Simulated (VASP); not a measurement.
# Mn (P6_3/mmc) in VASP: a series of runs

The runs below take Mn through single point, with PBEsol.

Everything below comes from runs of VASP 6.6.1. Logs are shortened: lines on timing, memory, paths and dates and some standing lists are left out, and cuts for length are marked.

**1. The cell of the first run**

Symmetry: P6_3/mmc, No. 194, hexagonal system. Conventional cell: a = 2.446 Å, b = 2.446 Å, c = 4.026 Å, α = 90.00°, β = 90.00°, γ = 120.00°. Within 3.2 Å of Mn (site symmetry -6m2) lie 12 Mn at 2.45 to 2.46 Å.

**2. Single point, PBEsol (strain -0.015 along x and y, +0.000 along z)**

Contents of INCAR:

```
ALGO     = Fast           # electronic algorithm
EDIFF    = 1E-6           # SCF threshold, eV
ENCUT    = 520            # plane-wave cutoff, eV
GGA      = PS             # functional
ISIF     = 2              # what is computed and relaxed
ISMEAR   = 0              # smearing method
LASPH    = True           # aspherical terms in the spheres
LCHARG   = False          # write CHGCAR
LREAL    = False          # projectors in reciprocal space
LWAVE    = False          # write WAVECAR
NBANDS   = 20             # bands
NELM     = 100            # most SCF steps
PREC     = Accurate       # precision mode
SIGMA    = 0.15           # smearing width, eV
```

Contents of KPOINTS:

```
k-points
0
Gamma
  21 21 12
```

Contents of POSCAR:

```
Mn
1.0
    2.4463910840      0.0000000000      0.0000000000
   -1.2231955420      2.1186368263      0.0000000000
    0.0000000000      0.0000000000      4.0261950000
Mn
2
Direct
    0.6666666667      0.3333333333      0.7500000000
    0.3333333333      0.6666666667      0.2500000000
```

Potentials or basis: VASP PAW PBE potentials, release 64 (Mn_pv).

The run is started by

```
$ cat potpaw_PBE.64/Mn_pv/POTCAR > POTCAR
$ mpirun -np 1 vasp_std > vasp.out
```

OUTCAR:

```text
EDIFF = 1E-6
   ENCUT = 520
   GGA = PS
   ISIF = 2
   ISMEAR = 0
   LASPH = True
   LREAL = False
   NELM = 100
   PREC = Accurate

 ion  position               nearest neighbor table
   1  0.667  0.333  0.750-   2 2.46   2 2.46   2 2.46   2 2.46   2 2.46   2 2.46
   2  0.333  0.667  0.250-   1 2.46   1 2.46   1 2.46   1 2.46   1 2.46   1 2.46

  LATTYP: Found a hexagonal cell.
 ALAT       =     2.4463910840
 C/A-ratio  =     1.6457691603

  Lattice vectors:

 A1 = (   2.4463910840,   0.0000000000,   0.0000000000)
 A2 = (  -1.2231955420,   2.1186368263,   0.0000000000)
 A3 = (   0.0000000000,   0.0000000000,   4.0261950000)

Analysis of symmetry for initial positions (statically):
=====================================================================
 Subroutine PRICEL returns:
 Original cell was already a primitive cell.

 Routine SETGRP: Setting up the symmetry group for a
 hexagonal supercell.

 Subroutine GETGRP returns: Found 24 space group operations
 (whereof 12 operations were pure point group operations)
 out of a pool of 24 trial point group operations.

The static configuration has the point symmetry D_3d.
 The point group associated with its full space group is D_6h.

Analysis of symmetry for dynamics (positions and initial velocities):
=====================================================================
 Subroutine PRICEL returns:
 Original cell was already a primitive cell.

 Routine SETGRP: Setting up the symmetry group for a
 hexagonal supercell.

 Subroutine GETGRP returns: Found 24 space group operations
 (whereof 12 operations were pure point group operations)
 out of a pool of 24 trial point group operations.

The dynamic configuration has the point symmetry D_3d.
 The point group associated with its full space group is D_6h.

 Subroutine INISYM returns: Found 24 space group operations
 (whereof 12 operations are pure point group operations),
 and found     1 'primitive' translations

----------------------------------------------------------------------------------------

                                     Primitive cell

  volume of cell :      20.8678

  direct lattice vectors                    reciprocal lattice vectors
     2.446391084  0.000000000  0.000000000     0.408765388  0.236000807  0.000000000
    -1.223195542  2.118636826  0.000000000     0.000000000  0.472001613  0.000000000
     0.000000000  0.000000000  4.026195000     0.000000000  0.000000000  0.248373464

  length of vectors
     2.446391084  2.446391084  4.026195000     0.472001613  0.472001613  0.248373464

  position of ions in fractional coordinates (direct lattice)
     0.666666667  0.333333333  0.750000000
     0.333333333  0.666666667  0.250000000

  ion indices of the primitive-cell ions
   primitive index   ion index
                 1           1
                 2           2

----------------------------------------------------------------------------------------

 KPOINTS: k-points

Automatic generation of k-mesh.
 Grid dimensions read from file:
 generate k-points for:   21   21   12

 Generating k-lattice:

  Cartesian coordinates                     Fractional coordinates (reciprocal lattice)
     0.019465018  0.011238134  0.000000000     0.047619048  0.000000000  0.000000000
     0.000000000  0.022476267  0.000000000     0.000000000  0.047619048  0.000000000
     0.000000000  0.000000000  0.020697789     0.000000000  0.000000000  0.083333333

  Length of vectors
     0.022476267  0.022476267  0.020697789

  Shift w.r.t. Gamma in fractional coordinates (k-lattice)
     0.000000000  0.000000000  0.000000000

 Subroutine IBZKPT returns following result:
 ===========================================

 Found    336 irreducible k-points:

 Following reciprocal coordinates:
            Coordinates               Weight
  0.000000  0.000000  0.000000      1.000000
  0.047619 -0.000000  0.000000      6.000000
  0.095238 -0.000000  0.000000      6.000000
  0.142857 -0.000000  0.000000      6.000000
  0.190476 -0.000000  0.000000      6.000000
  0.238095 -0.000000  0.000000      6.000000
[... 16 lines left out ...]
  0.142857  0.095238  0.000000     12.000000
  0.190476  0.095238  0.000000     12.000000
 [... further k-points ...]
   k-points           NKPTS =    336   k-points in BZ     NKDIM =    336   number of bands    NBANDS=     20
   number of dos      NEDOS =    301   number of ions     NIONS =      2
   total plane-waves  NPLWV =   9720
   dimension x,y,z NGX =    18 NGY =   18 NGZ =   30
   dimension x,y,z NGXF=    36 NGYF=   36 NGZF=   60
   ions per type =               2
   NGX,Y,Z   is equivalent  to a cutoff of  12.23, 12.23, 12.39 a.u.
   NGXF,Y,Z  is equivalent  to a cutoff of  24.46, 24.46, 24.77 a.u.
 SYSTEM =  unknown system
   PREC   = accura    normal or accurate (medium, high low for compatibility)
   ISTART =      0    job   : 0-new  1-cont  2-samecut
   ICHARG =      2    charge: 1-file 2-atom 10-const
   ISPIN  =      1    spin polarized calculation?
   LNONCOLLINEAR =      F non collinear calculations
   LSORBIT =      F    spin-orbit coupling
   LASPH  =      T    aspherical Exc in radial PAW
   ENCUT  =  520.0 eV  38.22 Ry    6.18 a.u.   4.55  4.55  7.49*2*pi/ulx,y,z
   NELM   =    100;   NELMIN=  2; NELMDL= -5     # of ELM steps
   EDIFF  = 0.1E-05   stopping-criterion for ELM
   LREAL  =      F    real-space projection
   EDIFFG = 0.1E-04   stopping-criterion for IOM
   NSW    =      0    number of steps for IOM
   IBRION =     -1    ionic relax: 0-MD 1-quasi-New 2-CG
   NFREE  =      0    steps in history (QN), initial steepest desc. (CG)
   ISIF   =      2    stress and relaxation
   ISYM   =      2    0-nonsym 1-usesym 2-fastsym
   POTIM  = 0.5000    time-step for ionic-motion
   TEBEG  =    0.0;   TEEND  =   0.0 temperature during run
   PSTRESS=    0.0 pullay stress
   NELECT =      26.0000    total number of electrons
   NUPDOWN=      -1.0000    fix difference up-down
   EMIN   =  10.00;   EMAX   =-10.00  energy-range for DOS
   EFERMI =   0.00;   METHOD = LEGACY
   ISMEAR =     0;   SIGMA  =   0.15  broadening in eV -4-tet -1-fermi 0-gaus
   EFERMI_NEDOS =   21; number of points for ismear=-14 and -15
   IALGO  =     68    algorithm
   IMIX   =      4    mixing-type and parameters
     AMIX     =   0.40;   BMIX     =  1.00
     AMIX_MAG =   1.60;   BMIX_MAG =  1.00
  volume/ion in A,a.u.               =      10.43        70.41
  Fermi-wavevector in a.u.,A,eV,Ry     =   1.761598  3.328938 42.221987  3.103229
  Thomas-Fermi vector in A             =   2.830136
   LORBIT       =      0    0 simple, 1 ext, 2 COOP (PROOUT), +10 PAW based schemes
   GGA     = PS    functional components
   LHFCALC =     F    Hartree Fock is set to
   AEXX    =    0.0000 exact exchange contribution
   IVDW    =     0    specifies the selected vdW correction
   LEPSILON=     F    determine dielectric tensor
   LRPA    =     F    only Hartree local field effects (RPA)
 non-spin polarized calculation
 RMM-DIIS sequential band-by-band and
 Gauss-broadening in eV      SIGMA  =   0.15
  energy-cutoff  :      520.00
  volume of cell :       20.87
 maximum number of plane-waves:       578
   NGX =  9   NGY =  9   NGZ = 15

 number of electron      26.0000039 magnetization

 Free energy of the ion-electron system (eV)
  ---------------------------------------------------
  ext. energy  EPLUGINS =         0.00000000
  ---------------------------------------------------
  free energy    TOTEN  =       -19.42238642 eV

  energy without entropy =      -19.39272638  energy(sigma->0) =      -19.40755640

 E-fermi :  10.6298     XC(G=0): -14.3693

 val. band max:       10.6243078633   @ k =   0.0476  -0.0000   0.0000
 cond. band min:      10.6342264754   @ k =   0.2381   0.1429   0.5000
 fundamental gap:      0.0099186121
 Fermi energy:        10.6298334800

 k-point     1 :       0.0000    0.0000    0.0000
  band No.  band energies     occupation
      1     -37.5507      2.00000
      2     -36.7992      2.00000
      3     -36.7992      2.00000
      4     -36.7199      2.00000
      5     -36.6938      2.00000
      6     -36.6938      2.00000
[... 12 lines left out ...]
     19      20.0038      0.00000
     20      31.7815      0.00000

 k-point     2 :       0.0476   -0.0000    0.0000
  band No.  band energies     occupation
      1     -37.5444      2.00000
      2     -36.8140      2.00000
      3     -36.8038      2.00000
      4     -36.7220      2.00000
      5     -36.7091      2.00000
      6     -36.6961      2.00000
[... 12 lines left out ...]
     19      20.0030      0.00000
     20      31.6645      0.00000

 k-point     3 :       0.0952   -0.0000    0.0000
  band No.  band energies     occupation
      1     -37.5258      2.00000
      2     -36.8569      2.00000
      3     -36.8171      2.00000
      4     -36.7534      2.00000
      5     -36.7283      2.00000
      6     -36.7028      2.00000
[... 12 lines left out ...]
     19      20.0026      0.00000
     20      31.1192      0.00000

 k-point     4 :       0.1429   -0.0000    0.0000
  band No.  band energies     occupation
      1     -37.4958      2.00000
      2     -36.9245      2.00000
      3     -36.8374      2.00000
      4     -36.8218      2.00000
      5     -36.7389      2.00000
      6     -36.7137      2.00000
[... 12 lines left out ...]
     19      20.0080      0.00000
     20      29.8207      0.00000

 k-point     5 :       0.1905   -0.0000    0.0000
  band No.  band energies     occupation
      1     -37.4559      2.00000
      2     -37.0109      2.00000
      3     -36.9075      2.00000
      4     -36.8628      2.00000
      5     -36.7540      2.00000
      6     -36.7279      2.00000
[... 12 lines left out ...]
     19      20.0255      0.00000
     20      28.0546      0.00000

 k-point     6 :       0.2381   -0.0000    0.0000
  band No.  band energies     occupation
      1     -37.4081      2.00000
      2     -37.1085      2.00000
      3     -37.0020      2.00000
      4     -36.8908      2.00000
      5     -36.7738      2.00000
      6     -36.7445      2.00000
[... 12 lines left out ...]
     19      20.0536      0.00000
     20      26.1921      0.00000

 k-point     7 :       0.2857   -0.0000    0.0000
  band No.  band energies     occupation
      1     -37.3552      2.00000
      2     -37.2088      2.00000
      3     -37.0968      2.00000
      4     -36.9190      2.00000
      5     -36.7981      2.00000
      6     -36.7618      2.00000
[... 12 lines left out ...]
     19      20.0523      0.00000
     20      24.4421      0.00000
[... 277 lines left out ...]
 k-point    20 :       0.4286    0.0476    0.0000
  band No.  band energies     occupation
      1     -37.4517      2.00000
      2     -37.3198      2.00000
      3     -37.1830      2.00000
      4     -36.9949      2.00000
      5     -36.8984      2.00000
      6     -36.8154      2.00000
[... 12 lines left out ...]
     19      21.8827      0.00000
     20      22.9131      0.00000

 k-point    21 :       0.4762    0.0476    0.0000
  band No.  band energies     occupation
      1     -37.4664      2.00000
      2     -37.3328      2.00000
      3     -37.1685      2.00000
      4     -36.9992      2.00000
      5     -36.9087      2.00000
      6     -36.8182      2.00000
[... 12 lines left out ...]
     19      22.3544      0.00000
     20      23.1210      0.00000

 k-point    22 :       0.0952    0.0952    0.0000
  band No.  band energies     occupation
      1     -37.4783      2.00000
      2     -36.9501      2.00000
      3     -36.8954      2.00000
      4     -36.8172      2.00000
      5     -36.7453      2.00000
      6     -36.7289      2.00000
[... 12 lines left out ...]
     19      20.0198      0.00000
     20      29.5623      0.00000

 k-point    23 :       0.1429    0.0952    0.0000
  band No.  band energies     occupation
      1     -37.4393      2.00000
      2     -37.0238      2.00000
      3     -36.9693      2.00000
      4     -36.8512      2.00000
      5     -36.7606      2.00000
      6     -36.7492      2.00000
[... 12 lines left out ...]
     19      20.0551      0.00000
     20      28.0732      0.00000

 k-point    24 :       0.1905    0.0952    0.0000
  band No.  band energies     occupation
      1     -37.3927      2.00000
      2     -37.1124      2.00000
      3     -37.0473      2.00000
      4     -36.8893      2.00000
      5     -36.7806      2.00000
      6     -36.7706      2.00000
[... 12 lines left out ...]
     19      20.1169      0.00000
     20      26.2589      0.00000

 [... further k-points ...]
[... 5 lines left out ...]
  --------------------------------------------------------------------------------------
  -------------------------------------------------------------------------------------
  Total       -0.1136629     -0.1136629     -0.9998673     -0.0000000      0.0000000      0.0000000
  in kB       -8.7267426     -8.7267426    -76.7672105     -0.0000000      0.0000000      0.0000000
  external PRESSURE =     -31.4068986 kB  Pullay stress =       0.0000000 kB

 VOLUME and BASIS-vectors are now :
 -----------------------------------------------------------------------------
  energy-cutoff  :      520.00
  volume of cell :       20.87
      direct lattice vectors                 reciprocal lattice vectors
     2.446391084  0.000000000  0.000000000     0.408765388  0.236000807  0.000000000
    -1.223195542  2.118636826  0.000000000     0.000000000  0.472001613  0.000000000
     0.000000000  0.000000000  4.026195000     0.000000000  0.000000000  0.248373464

 POSITION                                       TOTAL-FORCE (eV/Angst)
 -----------------------------------------------------------------------------------
      1.22320      0.70621      3.01965        -0.000000      0.000000      0.000000
     -0.00000      1.41242      1.00655         0.000000     -0.000000      0.000000
 -----------------------------------------------------------------------------------
    total drift:                               -0.000000      0.000000     -0.000000

  FREE ENERGIE OF THE ION-ELECTRON SYSTEM (eV)
  ---------------------------------------------------
  free  energy   TOTEN  =       -19.4223864163 eV

  energy  without entropy=      -19.3927263796  energy(sigma->0) =      -19.40755640
```

Run time: 2.1 min. Hardware: 1 thread of Intel Xeon Platinum 8375C at 2.90GHz (Ice Lake), shared host; peak memory 0.21 GiB.

Results:

| Item | Value |
| --- | --- |
| Free energy | -19.4224 eV |
| Pressure | -3.1 GPa |
| Band gap on the k mesh | zero (band 13 reaches 11.65 eV, above the bottom of band 14 at 9.58 eV) |

Caveat: the cell differs from its parent crystal (strain -0.015 along x and y, +0.000 along z); the PAW data sets were made with another functional, which shifts forces and pressure a little; the run has no spin polarisation.

(Part 1 of 3 ends here.)
